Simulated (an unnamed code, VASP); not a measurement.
**Ta: VASP beside the unnamed code**

```
CELL_PARAMETERS angstrom
2.91410 0.00000 0.00000
-1.45705 2.52369 0.00000
0.00000 0.00000 9.93843
ATOMIC_POSITIONS crystal
Ta 0.00000 0.00000 0.00000
Ta 0.00000 0.00000 0.50000
Ta 0.33333 0.66667 0.25000
Ta 0.66667 0.33333 0.75000
```

Alike in both runs: task single point; functional revPBE; k mesh 14 × 14 × 4; occupations fermi-dirac, width 0.1 eV; no spin polarisation.

```csv
,VASP,unnamed code
version,VASP 6.6.1,unnamed code
potentials or method,"VASP PAW PBE potentials, release 64 (Ta_pv)","plane waves (420 eV) with PAW, scalar-relativistic"
plane-wave cutoff (eV),520,420
valence electrons in the cell,44,52
```

|  | VASP | unnamed code | unnamed code less VASP |
| --- | --- | --- | --- |
| pressure (GPa) | 8.2 | 8.2 | -0.04 |

VASP's potentials were made for PBE, not for revPBE. VASP's potentials hold 44 valence electrons a cell and the unnamed code's 52, so a difference there can come from the potentials and not from the codes.

Neither program's run includes spin-orbit coupling.
